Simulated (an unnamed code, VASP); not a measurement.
## Si3N4 in VASP and in the unnamed code

```
CELL_PARAMETERS angstrom
7.75230 0.00000 0.00000
-3.87615 6.71369 0.00000
0.00000 0.00000 5.61980
ATOMIC_POSITIONS crystal
Si 0.08233 0.51184 0.68626
Si 0.48816 0.57048 0.68626
Si 0.42952 0.91767 0.68626
Si 0.51184 0.08233 0.18626
Si 0.57048 0.48816 0.18626
Si 0.91767 0.42952 0.18626
Si 0.25360 0.16773 0.47991
Si 0.83227 0.08587 0.47991
Si 0.91413 0.74640 0.47991
Si 0.16773 0.25360 0.97991
Si 0.08587 0.83227 0.97991
Si 0.74640 0.91413 0.97991
N 0.00000 0.00000 0.48096
N 0.00000 0.00000 0.98096
N 0.33333 0.66667 0.62733
N 0.66667 0.33333 0.12733
N 0.65590 0.61021 0.45919
N 0.38979 0.04569 0.45919
N 0.95431 0.34410 0.45919
N 0.61021 0.65590 0.95919
N 0.04569 0.38979 0.95919
N 0.34410 0.95431 0.95919
N 0.31638 0.31858 0.72698
N 0.68142 0.99780 0.72698
N 0.00220 0.68362 0.72698
N 0.31858 0.31638 0.22698
N 0.99780 0.68142 0.22698
N 0.68362 0.00220 0.22698
```

Alike in both runs: functional PBE; k mesh 4 × 4 × 5; occupations fermi-dirac, width 0.02 eV; no spin polarisation.

The unnamed code relaxed the structure, and its values are those at the end. VASP's run is a single point on that final structure, the one shown.

|  | VASP | unnamed code |
| --- | --- | --- |
| version | VASP 6.6.1 | unnamed code |
| potentials or method | VASP PAW PBE potentials, release 64 (Si, N) | plane-wave PAW, scalar-relativistic |
| plane-wave cutoff (eV) | 520 | 420 |
| valence electrons in the cell | 128 | 128 |

```csv
,VASP,unnamed code,unnamed code less VASP
gap on the k mesh at the Fermi level (eV),4.69,4.70,+0.007
pressure (GPa),5.0,5.2,+0.28
rms of the force components (eV/Å),0.006,0.003,-0.0028
```

The unnamed code's warnings: stress scf threshold loose.

Run times:

|  | VASP | unnamed code |
| --- | --- | --- |
| wall time | not given | 139 s |
| run on | 1 core | 1 thread |
| processor | Intel Xeon Platinum 8259CL (Skylake/Cascade Lake) | Arm Neoverse V2 |
| launch command | `mpirun -np 1 vasp_std > vasp.out` | `dft run input.yaml --threads 1 --pin off --max-ram 2560MiB --backend cpu --events-out ev --progress --plain --runs-dir out` |

Each run was timed once on a shared host, so it is rough. The unnamed code's time covers its whole relaxation, of 5 steps. The unnamed code was a development build.
